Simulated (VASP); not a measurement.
# Si2Mo in VASP: single point with PBE

Aim: the single point of Si2Mo with PBE.

Program: VASP 6.6.1. These are calculated values, not measurements. Logs are shortened: lines on timing, memory, paths and dates and some standing lists are left out, and cuts for length are marked.

### 1 The cell of the first run

The cell holds a slab with vacuum, 6 atoms: a = 3.217 Å, b = 3.217 Å, c = 27.960 Å, α = 90.00°, β = 90.00°, γ = 90.00°.

### 2 Single point, PBE

Contents of INCAR:

```
SYSTEM = Si2Mo
ALGO = Normal ; DIPOL = 0.5 0.5 0.329
EDIFF = 1E-6 ; ENCUT = 400
GGA = PE ; GGA_COMPAT = .False.
IDIPOL = 3 ; ISIF = 2
ISMEAR = 1 ; LASPH = .True.
LCHARG = .False. ; LDIPOL = .True.
LREAL = .False. ; LWAVE = .False.
NBANDS = 31 ; NELM = 120
NELMDL = -8 ; PREC = Accurate
SIGMA = 0.1
```

Contents of KPOINTS:

```
k-points
0
Gamma
  10 10 1
  0 0 0
```

Contents of POSCAR:

```
Si2Mo
1.0
    3.2165956257      0.0000000000      0.0000000000
    0.0000000000      3.2165956257      0.0000000000
    0.0000000000      0.0000000000     27.9595517771
Si Mo
4 2
Direct
    0.0000000000      0.0000000000      0.2145957148
    0.0000000000      1.0000000000      0.3046097227
    0.5000000000      0.5000000000      0.3515649463
    0.5000000000      0.5000000000      0.4485678281
    0.5000000000      0.5000000000      0.2572271811
    0.0000000000      0.0000000000      0.3972830758
```

Potentials or basis: VASP PAW PBE potentials, release 64 (Si, Mo_sv).

Run with:

```bash
> cat potpaw_PBE.64/Si/POTCAR potpaw_PBE.64/Mo_sv/POTCAR > POTCAR
> mpirun -np 1 vasp_std > vasp.out
```

OUTCAR:

```text
SYSTEM = Si2Mo
   EDIFF = 1E-6
   ENCUT = 400
   GGA = PE
   ISIF = 2
   ISMEAR = 1
   LASPH = .True.
   LREAL = .False.
   NELM = 120
   NELMDL = -8
   PREC = Accurate

 ion  position               nearest neighbor table
   1  0.000  0.000  0.215-   2 2.52   5 2.57   5 2.57   5 2.57   5 2.57
   2  0.000  0.000  0.305-   1 2.52   6 2.59   3 2.63   3 2.63   3 2.63   3 2.63   5 2.63   5 2.63
                             5 2.63   5 2.63
   3  0.500  0.500  0.352-   6 2.61   6 2.61   6 2.61   6 2.61   2 2.63   2 2.63   2 2.63   2 2.63
                             5 2.64   4 2.71
   4  0.500  0.500  0.449-   6 2.69   6 2.69   6 2.69   6 2.69   3 2.71
   5  0.500  0.500  0.257-   1 2.57   1 2.57   1 2.57   1 2.57   2 2.63   2 2.63   2 2.63   2 2.63
                             3 2.64
   6  0.000  0.000  0.397-   2 2.59   3 2.61   3 2.61   3 2.61   3 2.61   4 2.69   4 2.69   4 2.69
                             4 2.69

  LATTYP: Found a simple tetragonal cell.
 ALAT       =     3.2165956257
 C/A-ratio  =     8.6922806068

  Lattice vectors:

 A1 = (   3.2165956257,   0.0000000000,   0.0000000000)
 A2 = (   0.0000000000,   3.2165956257,   0.0000000000)
 A3 = (   0.0000000000,   0.0000000000,  27.9595517771)

Analysis of symmetry for initial positions (statically):
=====================================================================
 Subroutine PRICEL returns:
 Original cell was already a primitive cell.

 Routine SETGRP: Setting up the symmetry group for a
 simple tetragonal supercell.

 Subroutine GETGRP returns: Found  8 space group operations
 (whereof  8 operations were pure point group operations)
 out of a pool of 16 trial point group operations.

The static configuration has the point symmetry C_4v.

Analysis of symmetry for dynamics (positions and initial velocities):
=====================================================================
 Subroutine PRICEL returns:
 Original cell was already a primitive cell.

 Routine SETGRP: Setting up the symmetry group for a
 simple tetragonal supercell.

 Subroutine GETGRP returns: Found  8 space group operations
 (whereof  8 operations were pure point group operations)
 out of a pool of 16 trial point group operations.

The dynamic configuration has the point symmetry C_4v.

 Subroutine INISYM returns: Found  8 space group operations
 (whereof  8 operations are pure point group operations),
 and found     1 'primitive' translations

----------------------------------------------------------------------------------------

[... 108 lines left out ...]
   NUPDOWN=      -1.0000    fix difference up-down
   EMIN   =  10.00;   EMAX   =-10.00  energy-range for DOS
   EFERMI =   0.00;   METHOD = LEGACY
   ISMEAR =     1;   SIGMA  =   0.10  broadening in eV -4-tet -1-fermi 0-gaus
   EFERMI_NEDOS =   21; number of points for ismear=-14 and -15
   IALGO  =     38    algorithm
   IMIX   =      4    mixing-type and parameters
     AMIX     =   0.40;   BMIX     =  1.00
     AMIX_MAG =   1.60;   BMIX_MAG =  1.00
  volume/ion in A,a.u.               =      48.21       325.36
  Fermi-wavevector in a.u.,A,eV,Ry     =   0.873879  1.651392 10.390288  0.763665
  Thomas-Fermi vector in A             =   1.993332
   LORBIT       =      0    0 simple, 1 ext, 2 COOP (PROOUT), +10 PAW based schemes
   GGA     = PE    functional components
   LHFCALC =     F    Hartree Fock is set to
   AEXX    =    0.0000 exact exchange contribution
   IVDW    =     0    specifies the selected vdW correction
   LEPSILON=     F    determine dielectric tensor
   LRPA    =     F    only Hartree local field effects (RPA)
 non-spin polarized calculation
 Methfessel and Paxton  Order N= 1 SIGMA  =   0.10
  energy-cutoff  :      400.00
  volume of cell :      289.28
 maximum number of plane-waves:      5304
 NGX is ok and might be reduce to    24
   NGX = 11   NGY = 11   NGZ = 91

 dipolmoment           0.000000      0.000000     -0.001061 electrons x Angstroem

 number of electron      44.0000007 magnetization

 dipolmoment           0.000000      0.000000      0.013623 electrons x Angstroem

 Free energy of the ion-electron system (eV)
  ---------------------------------------------------
  ext. energy  EPLUGINS =         0.00000000
  ---------------------------------------------------
  free energy    TOTEN  =       -43.45446403 eV

  energy without entropy =      -43.45721690  energy(sigma->0) =      -43.45538165

 E-fermi :   0.1196     XC(G=0):  -4.2697

 val. band max:        0.0534778852   @ k =   0.5000   0.0000   0.0000
 cond. band min:       0.1325757024   @ k =   0.5000   0.0000   0.0000
 fundamental gap:      0.0790978172
 Fermi energy:         0.1195696338

 k-point     1 :       0.0000    0.0000    0.0000
  band No.  band energies     occupation
      1     -60.4153      2.00000
      2     -60.3724      2.00000
      3     -34.5457      2.00000
      4     -34.5334      2.00000
      5     -34.5078      2.00000
      6     -34.5078      2.00000
[... 703 lines left out ...]
     30       4.3238      0.00000
     31       4.4801      0.00000

------------------------ aborting loop because EDIFF is reached ----------------------------------------

 vacuum level on the upper side and lower side of the slab       (xc-potential included)         0.010        -0.246

  FORCE on cell =-STRESS in cart. coord.  units (eV):
  Direction    XX          YY          ZZ          XY          YZ          ZX
  --------------------------------------------------------------------------------------
  -------------------------------------------------------------------------------------
  Total       -1.3813614     -1.3813614     -3.6006643      0.0000000      0.0000000      0.0000000
  in kB       -7.6505870     -7.6505870    -19.9420629      0.0000000      0.0000000      0.0000000
  external PRESSURE =     -11.7477456 kB  Pullay stress =       0.0000000 kB

 VOLUME and BASIS-vectors are now :
 -----------------------------------------------------------------------------
  energy-cutoff  :      400.00
  volume of cell :      289.28
      direct lattice vectors                 reciprocal lattice vectors
     3.216595626  0.000000000  0.000000000     0.310887695  0.000000000  0.000000000
     0.000000000  3.216595626  0.000000000     0.000000000  0.310887695  0.000000000
     0.000000000  0.000000000 27.959551777     0.000000000  0.000000000  0.035765952

 POSITION                                       TOTAL-FORCE (eV/Angst)
 -----------------------------------------------------------------------------------
      0.00000      0.00000      6.00000        -0.000000      0.000000     -0.004426
      0.00000      0.00000      8.51675        -0.000000      0.000000      0.144347
      1.60830      1.60830      9.82960        -0.000000      0.000000      0.358835
      1.60830      1.60830     12.54176        -0.000000      0.000000     -1.107053
      1.60830      1.60830      7.19196        -0.000000     -0.000000      0.251463
      0.00000      0.00000     11.10786         0.000000      0.000000      0.356834
 -----------------------------------------------------------------------------------
    total drift:                                0.000000      0.000000     -0.000519

  FREE ENERGIE OF THE ION-ELECTRON SYSTEM (eV)
  ---------------------------------------------------
  free  energy   TOTEN  =       -43.4544640280 eV

  energy  without entropy=      -43.4572169048  energy(sigma->0) =      -43.45538165

 vacuum level on the upper side and lower side of the slab         4.661         4.411
```

Wall time 5 min (1 thread of Intel Xeon 8481C, shared host); peak memory 0.37 GiB.

What came out:

| Quantity | Value |
| --- | --- |
| Free energy | -43.4545 eV |
| Largest force | 1.107 eV/Å |
| Band gap on the k mesh | zero (bands 22 and 23 overlap by 0.61 eV) |

Forces on the atoms (eV/Å):
```
Si   0.000  0.000 -0.004
Si   0.000  0.000  0.144
Si   0.000  0.000  0.359
Si   0.000  0.000 -1.107
Mo   0.000  0.000  0.251
Mo   0.000  0.000  0.357
```

Levels at points of the mesh, in eV from the Fermi level:
```tsv
k point	band 18	band 19	band 20	band 21	band 22	band 23	band 24	band 25	band 26	band 27
(0.00, 0.00, 0.00)	-1.63	-0.55	-0.55	0.52	0.54	0.87	1.30	1.30	1.52	3.09
(0.50, 0.00, 0.00)	-1.90	-1.86	-1.60	-0.38	-0.15	-0.07	0.01	2.36	2.50	4.18
(0.50, 0.50, 0.00)	-3.07	-1.89	-1.71	-1.47	-1.47	1.10	1.12	2.43	2.59	3.87
```

The gap in the log of VASP goes by the Fermi energy; the results here count the filled bands.